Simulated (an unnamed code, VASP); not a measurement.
One calculation of Mo2N, two programs

INCAR

```
PREC = Accurate
ENCUT = 520
EDIFF = 1E-6
ISMEAR = 0
SIGMA = 0.1
LREAL = F
LASPH = T
NELM = 120
ALGO = Normal
ISIF = 2
LWAVE = F
LCHARG = F
LDIPOL = T
IDIPOL = 3
DIPOL = 0.5 0.5 0.403
GGA = PE
IVDW = 12
NBANDS = 42
GGA_COMPAT = F
NELMDL = -8
```

File KPOINTS:

```
Automatic mesh
0
Gamma
  12 12 1
```

File POSCAR:

```
Mo2N
1.0
    2.7716718096      0.0000000000      0.0000000000
   -1.3858359048      2.4003381981      0.0000000000
    0.0000000000      0.0000000000     23.1417472120
Mo N
4 2
Direct
    0.3333333333      0.6666666667      0.3163492168
    0.6666666667      0.3333333333      0.1944537704
    0.1666666667      1.6666666667      0.6110924591
    0.5000000000      1.3333333333      0.4891970128
    0.0000000000      0.0000000000      0.2554014936
   -0.1666666667      1.0000000000      0.5501447359
```

Input for the unnamed code:

```yaml
crystal:
  lattice:
    - [2.7716718096, 0.0, 0.0]
    - [-1.3858359048, 2.4003381981, 0.0]
    - [0.0, 0.0, 23.141747212]
  atoms:
    - { symbol: Mo, position: [0.3333333333, 0.6666666667, 0.3163492168] }
    - { symbol: Mo, position: [0.6666666667, 0.3333333333, 0.1944537704] }
    - { symbol: "N", position: [0.0, 0.0, 0.2554014936] }
    - { symbol: Mo, position: [0.1666666667, 1.6666666667, 0.6110924591] }
    - { symbol: Mo, position: [0.5, 1.3333333333, 0.4891970128] }
    - { symbol: "N", position: [-0.1666666667, 1.0, 0.5501447359] }
basis:
  ecutwfc: 420
kpoints:
  mp_grid: { grid: [12, 12, 1] }
hamiltonian:
  xc: pbe
  pseudopotentials: { kind: paw, paw: { folder: soft_1 } }
  dispersion: d3bj
scf:
  occupations: { method: gaussian, width: 0.1 }
output:
  forces: true
  eigenvalues: true
efield:
  axis: 3
  dipole_correction: true
  ramp_width: 0.04
```

Alike in both runs: task single point; functional PBE; dispersion D3(BJ); k mesh 12 × 12 × 1; occupations gaussian, width 0.1 eV; no spin polarisation.

```csv
,VASP,unnamed code
version,VASP 6.6.1,unnamed code
potentials or method,"VASP PAW PBE potentials, release 64 (Mo_sv, N)","scalar-relativistic, plane waves, PAW"
plane-wave cutoff (eV),520,420
valence electrons in the cell,66,66
```

```csv
,VASP,unnamed code,unnamed code less VASP
gap on the k mesh at the Fermi level (eV),none,none,-
rms of the force components (eV/Å),0.308,0.295,-0.0131
```

A gap of «none» marks a metal or a gap that the smearing closes.

Cost of the runs:

|  | unnamed code | VASP |
| --- | --- | --- |
| wall time | 12 s | not given |
| run on | 2 threads | 1 core |
| processor | Intel Xeon 6975P-C (Granite Rapids) | virtual AMD Turin |
| launch command | `dft run input.yaml --threads 2 --pin off --max-ram 6144MiB --backend cpu --events-out ev --progress --plain --runs-dir out` | `mpirun -np 1 vasp_std > vasp.out` |

Each time is that of a single run on a host shared with other jobs, which can slow it. A time includes anything else that the run computed. The unnamed code was a development build. These times show the scale of the cost.
